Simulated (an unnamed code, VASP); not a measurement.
Mo in VASP and in the unnamed code

```xyz
1
Lattice="0.0000 2.0150 1.9848 2.0150 0.0000 1.9848 2.0150 2.0150 0.0000" Properties=species:S:1:pos:R:3 pbc="T T T"
Mo    0.0000    0.0000    0.0000
```

Change from the starting cell: strain +0.000 along x and y, -0.015 along z, atoms carried along.

Alike in both runs: task single point; functional LDA; k mesh 20 × 20 × 20; occupations gaussian, width 0.15 eV; no spin polarisation.

|  | VASP | unnamed code |
| --- | --- | --- |
| version | VASP 6.6.1 | unnamed code |
| potentials or method | VASP PAW LDA potentials, release 64 (Mo_sv) | scalar-relativistic, plane waves, PAW |
| plane-wave cutoff (eV) | 520 | 420 |
| valence electrons in the cell | 14 | 14 |

```csv
,VASP,unnamed code,unnamed code less VASP
gap on the k mesh at the Fermi level (eV),none,none,-
pressure (GPa),-12.4,-13.3,-0.92
"traceless stress, the component that is largest in VASP (GPa)",-2.09,-2.11,-0.019
```

LDA's correlation is that of Perdew and Zunger in VASP and of Perdew and Wang (1992) in the unnamed code. A gap of «none» marks a metal or a gap that the smearing closes.
